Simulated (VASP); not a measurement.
# P (Cmce) in VASP: single point with PBE

Aim: the single point of P with PBE.

Program: VASP 6.6.1. These are calculated values, not measurements. Logs are shortened: lines on timing, memory, paths and dates and some standing lists are left out, and cuts for length are marked.

## Step 1: The cell of the first run

The structure is orthorhombic, space group Cmce (No. 64). Conventional cell: a = 3.295 Å, b = 10.930 Å, c = 4.544 Å, α = 90.00°, β = 90.00°, γ = 90.00°. Within 2.9 Å of P (site symmetry m) lie 3 P at 2.20 to 2.25 Å.

## Step 2: Single point, PBE

INCAR

```
PREC = Accurate
ENCUT = 500
EDIFF = 1E-6
ISMEAR = 0
SIGMA = 0.01
LREAL = False
LASPH = True
NELM = 120
ALGO = Normal
ISIF = 2
LWAVE = False
LCHARG = True
GGA = PE
LELF = True
LVHAR = True
NBANDS = 18
GGA_COMPAT = False
```

KPOINTS

```
Automatic mesh
0
Gamma
  4 4 3
```

POSCAR

```
P
1.0
    1.6477431241     -5.4650377251      0.0000000000
    1.6477431241      5.4650377251      0.0000000000
    0.0000000000      0.0000000000      4.5436355900
P
4
Direct
    0.9041431300      0.0958568700      0.5888151700
    0.0958568700      0.9041431300      0.4111848300
    0.5958568700      0.4041431300      0.0888151700
    0.4041431300      0.5958568700      0.9111848300
```

Potentials or basis: VASP PAW PBE potentials, release 64 (P).

Started as:

```console
$ cat potpaw_PBE.64/P/POTCAR > POTCAR
$ mpirun -np 1 vasp_std > vasp.out
```

OUTCAR:

```text
PREC = Accurate
   ENCUT = 500
   EDIFF = 1E-6
   ISMEAR = 0
   LREAL = False
   LASPH = True
   NELM = 120
   ISIF = 2
   GGA = PE

 ion  position               nearest neighbor table
   1  0.904  0.096  0.589-   4 2.20   4 2.20   2 2.25
   2  0.096  0.904  0.411-   3 2.20   3 2.20   1 2.25
   3  0.596  0.404  0.089-   2 2.20   2 2.20   4 2.25
   4  0.404  0.596  0.911-   1 2.20   1 2.20   3 2.25

  LATTYP: Found a base centered orthorhombic cell.
 ALAT       =     3.2954862482
 B/A-ratio  =     3.3166806435
 C/A-ratio  =     1.3787451222

  Lattice vectors:

 A1 = (   1.6477431241,  -5.4650377251,   0.0000000000)
 A2 = (   1.6477431241,   5.4650377251,   0.0000000000)
 A3 = (   0.0000000000,   0.0000000000,   4.5436355900)

Analysis of symmetry for initial positions (statically):
=====================================================================
 Subroutine PRICEL returns:
 Original cell was already a primitive cell.

 Routine SETGRP: Setting up the symmetry group for a
 base centered orthorhombic supercell.

 Subroutine GETGRP returns: Found  8 space group operations
 (whereof  4 operations were pure point group operations)
 out of a pool of  8 trial point group operations.

The static configuration has the point symmetry C_2h.
 The point group associated with its full space group is D_2h.

Analysis of symmetry for dynamics (positions and initial velocities):
=====================================================================
 Subroutine PRICEL returns:
 Original cell was already a primitive cell.

 Routine SETGRP: Setting up the symmetry group for a
 base centered orthorhombic supercell.

 Subroutine GETGRP returns: Found  8 space group operations
 (whereof  4 operations were pure point group operations)
 out of a pool of  8 trial point group operations.

The dynamic configuration has the point symmetry C_2h.
 The point group associated with its full space group is D_2h.

 Subroutine INISYM returns: Found  8 space group operations
 (whereof  4 operations are pure point group operations),
 and found     1 'primitive' translations

----------------------------------------------------------------------------------------

[... 81 lines left out ...]
   LSORBIT =      F    spin-orbit coupling
   LASPH  =      T    aspherical Exc in radial PAW
   ENCUT  =  500.0 eV  36.75 Ry    6.06 a.u.  10.41 10.41  8.28*2*pi/ulx,y,z
   NELM   =    120;   NELMIN=  2; NELMDL= -5     # of ELM steps
   EDIFF  = 0.1E-05   stopping-criterion for ELM
   LREAL  =      F    real-space projection
   EDIFFG = 0.1E-04   stopping-criterion for IOM
   NSW    =      0    number of steps for IOM
   IBRION =     -1    ionic relax: 0-MD 1-quasi-New 2-CG
   NFREE  =      0    steps in history (QN), initial steepest desc. (CG)
   ISIF   =      2    stress and relaxation
   ISYM   =      2    0-nonsym 1-usesym 2-fastsym
   POTIM  = 0.5000    time-step for ionic-motion
   TEBEG  =    0.0;   TEEND  =   0.0 temperature during run
   PSTRESS=    0.0 pullay stress
   NELECT =      20.0000    total number of electrons
   NUPDOWN=      -1.0000    fix difference up-down
   EMIN   =  10.00;   EMAX   =-10.00  energy-range for DOS
   EFERMI =   0.00;   METHOD = LEGACY
   ISMEAR =     0;   SIGMA  =   0.01  broadening in eV -4-tet -1-fermi 0-gaus
   EFERMI_NEDOS =   21; number of points for ismear=-14 and -15
   IALGO  =     38    algorithm
   IMIX   =      4    mixing-type and parameters
     AMIX     =   0.40;   BMIX     =  1.00
     AMIX_MAG =   1.60;   BMIX_MAG =  1.00
  volume/ion in A,a.u.               =      20.46       138.06
  Fermi-wavevector in a.u.,A,eV,Ry     =   1.023559  1.934246 14.254450  1.047673
  Thomas-Fermi vector in A             =   2.157299
   LORBIT       =      0    0 simple, 1 ext, 2 COOP (PROOUT), +10 PAW based schemes
   GGA     = PE    functional components
   LHFCALC =     F    Hartree Fock is set to
   AEXX    =    0.0000 exact exchange contribution
   IVDW    =     0    specifies the selected vdW correction
   LEPSILON=     F    determine dielectric tensor
   LRPA    =     F    only Hartree local field effects (RPA)
 non-spin polarized calculation
 Gauss-broadening in eV      SIGMA  =   0.01
  energy-cutoff  :      500.00
  volume of cell :       81.83
 maximum number of plane-waves:      2101
 NGX is ok and might be reduce to    42

 number of electron      20.0000004 magnetization

 Free energy of the ion-electron system (eV)
  ---------------------------------------------------
  ext. energy  EPLUGINS =         0.00000000
  ---------------------------------------------------
  free energy    TOTEN  =       -21.36434514 eV

  energy without entropy =      -21.36434514  energy(sigma->0) =      -21.36434514

 E-fermi :   5.9457     XC(G=0):  -9.4203

 val. band max:        5.8938220308   @ k =   0.5000   0.5000   0.0000
 cond. band min:       5.9989501049   @ k =   0.5000   0.5000   0.0000
 fundamental gap:      0.1051280741
 Fermi energy:         5.9457175994

 k-point     1 :       0.0000    0.0000    0.0000
  band No.  band energies     occupation
      1      -9.9344      2.00000
      2      -7.1922      2.00000
      3      -3.9112      2.00000
      4      -0.8947      2.00000
      5       0.9239      2.00000
      6       0.9850      2.00000
[... 271 lines left out ...]
      5       2.1340      2.00000
      6       2.2167      2.00000
[... 10 lines left out ...]
     17      11.9168      0.00000
     18      11.9793      0.00000

------------------------ aborting loop because EDIFF is reached ----------------------------------------

  FORCE on cell =-STRESS in cart. coord.  units (eV):
  Direction    XX          YY          ZZ          XY          YZ          ZX
  --------------------------------------------------------------------------------------
  -------------------------------------------------------------------------------------
  Total        1.6775209      0.4799574      0.7707615      0.0000000      0.0000000      0.0000000
  in kB       32.8444775      9.3971709     15.0908753      0.0000000      0.0000000      0.0000000
  external PRESSURE =      19.1108412 kB  Pullay stress =       0.0000000 kB

 VOLUME and BASIS-vectors are now :
 -----------------------------------------------------------------------------
  energy-cutoff  :      500.00
  volume of cell :       81.83
      direct lattice vectors                 reciprocal lattice vectors
     1.647743124 -5.465037725  0.000000000     0.303445357 -0.091490677  0.000000000
     1.647743124  5.465037725  0.000000000     0.303445357  0.091490677  0.000000000
     0.000000000  0.000000000  4.543635590     0.000000000  0.000000000  0.220088073

 POSITION                                       TOTAL-FORCE (eV/Angst)
 -----------------------------------------------------------------------------------
      1.64774     -4.41731      2.67536         0.000000      0.057802     -0.259756
      1.64774      4.41731      1.86827         0.000000     -0.057802      0.259756
      1.64774     -1.04772      0.40354         0.000000     -0.057802     -0.259756
      1.64774      1.04772      4.14009         0.000000      0.057802      0.259756
 -----------------------------------------------------------------------------------
    total drift:                               -0.000000     -0.000000     -0.000000

  FREE ENERGIE OF THE ION-ELECTRON SYSTEM (eV)
  ---------------------------------------------------
  free  energy   TOTEN  =       -21.3643451432 eV

  energy  without entropy=      -21.3643451432  energy(sigma->0) =      -21.36434514
```

It took 31 s on 1 thread of Intel Xeon 8481C, shared host; peak memory 0.22 GiB.

Results:

- Free energy: -21.3643 eV
- Pressure: 1.9 GPa
- Largest force: 0.266 eV/Å
- Band gap on the k mesh: 0.11 eV

Forces in eV/Å, atoms in the order of the input:
```
P    0.000  0.058 -0.260
P    0.000 -0.058  0.260
P    0.000 -0.058 -0.260
P    0.000  0.058  0.260
```

Levels at points of the mesh, in eV from the valence-band top:
| k point | band 7 | band 8 | band 9 | band 10 | band 11 | band 12 | band 13 | band 14 |
| --- | --- | --- | --- | --- | --- | --- | --- | --- |
| (0.00, 0.00, 0.00) | -4.08 | -2.80 | -2.59 | -1.23 | 0.55 | 1.00 | 1.88 | 2.81 |
| (0.50, 0.00, 0.00) | -3.41 | -3.41 | -2.67 | -2.67 | 0.65 | 0.65 | 1.46 | 1.46 |
| (0.50, 0.50, 0.00) | -4.18 | -2.43 | -1.60 | 0.00 | 0.11 | 0.76 | 2.09 | 2.70 |

Caveat: the k points lie up to 0.50 Å⁻¹ apart. A k mesh can miss the band edges.
